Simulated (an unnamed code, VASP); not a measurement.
## WSeS in VASP and in the unnamed code

File INCAR:

```
PREC     = Accurate       # precision mode
ENCUT    = 400            # plane-wave cutoff, eV
EDIFF    = 1E-6           # SCF threshold, eV
ISMEAR   = 0              # smearing method
SIGMA    = 0.05           # smearing width, eV
LREAL    = False          # projectors in reciprocal space
LASPH    = True           # aspherical terms in the spheres
NELM     = 120            # most SCF steps
ALGO     = Normal         # electronic algorithm
ISIF     = 2              # what is computed and relaxed
LWAVE    = False          # write WAVECAR
LCHARG   = True           # write CHGCAR
LDIPOL   = True         
IDIPOL   = 3            
DIPOL    = 0.5 0.5 0.391
GGA      = PE             # functional
IVDW     = 12             # dispersion correction
LELF     = True           # ELF
LVHAR    = True         
LVACPOTAV= True         
NBANDS   = 35             # bands
GGA_COMPAT= False        
NELMDL   = -8
```

The input KPOINTS:

```
Automatic mesh
0
Gamma
  9 9 1
```

POSCAR

```
WSeS
1.0
    3.2215140544      0.0000000000      0.0000000000
   -1.6107570272      2.7899130098      0.0000000000
    0.0000000000      0.0000000000     24.0220193920
W S Se
2 2 2
Direct
    0.0000000000      0.0000000000      0.2588655007
    0.6666666667      1.3333333333      0.5286600417
    0.3333333333      0.6666666667      0.3230789872
    0.3333333333      0.6666666667      0.5928735282
    0.3333333333      0.6666666667      0.1873281312
    0.3333333333      0.6666666667      0.4571226722
```

Input for the unnamed code:

```yaml
crystal:
  lattice:
    - [3.2215140544, 0.0, 0.0]
    - [-1.6107570272, 2.7899130098, 0.0]
    - [0.0, 0.0, 24.022019392]
  atoms:
    - { symbol: W, position: [0.0, 0.0, 0.2588655007] }
    - { symbol: S, position: [0.3333333333, 0.6666666667, 0.3230789872] }
    - { symbol: Se, position: [0.3333333333, 0.6666666667, 0.1873281312] }
    - { symbol: W, position: [0.6666666667, 1.3333333333, 0.5286600417] }
    - { symbol: S, position: [0.3333333333, 0.6666666667, 0.5928735282] }
    - { symbol: Se, position: [0.3333333333, 0.6666666667, 0.4571226722] }
basis:
  ecutwfc: 420
kpoints:
  mp_grid: { grid: [9, 9, 1] }
hamiltonian:
  xc: pbe
  dispersion: d3bj
scf:
  occupations: { method: gaussian, width: 0.05 }
output:
  forces: true
  eigenvalues: true
efield:
  axis: 3
  dipole_correction: true
  ramp_width: 0.04
```

Alike in both runs: task single point; functional PBE; dispersion D3(BJ); k mesh 9 × 9 × 1; occupations gaussian, width 0.05 eV; no spin polarisation.

|  | VASP | unnamed code |
| --- | --- | --- |
| version | VASP 6.6.1 | unnamed code |
| potentials or method | VASP PAW PBE potentials, release 64 (W_sv, S, Se), cutoff 400 eV | scalar-relativistic, plane waves, PAW |
| valence electrons in the cell | 52 | 72 |

```tsv
	VASP	unnamed code	unnamed code less VASP
gap on the k mesh at the Fermi level (eV)	1.11	1.09	-0.025
least direct gap on the mesh (eV)	1.19	1.17	-0.024
rms of the force components (eV/Å)	0.082	0.087	+0.0048
```

VASP's potentials hold 52 valence electrons a cell and the unnamed code's 72, so a difference there can come from the potentials and not from the codes.

Spin-orbit coupling is off throughout.

Time and hardware:

|  | VASP | unnamed code |
| --- | --- | --- |
| wall time | not given | 6.6 s |
| run on | 1 core | 1 thread |
| processor | Intel Xeon 8259CL | Intel Xeon 6975P-C (Granite Rapids) |
| launch command | `mpirun -np 1 vasp_std > vasp.out` | `dft run input.yaml --threads 1 --pin off --max-ram 3072MiB --backend cpu --events-out ev --progress --plain --runs-dir out` |

Each run was timed once on a host shared with other jobs, which can slow it. A run may also have computed things that aren't shown. The unnamed code was a development build.
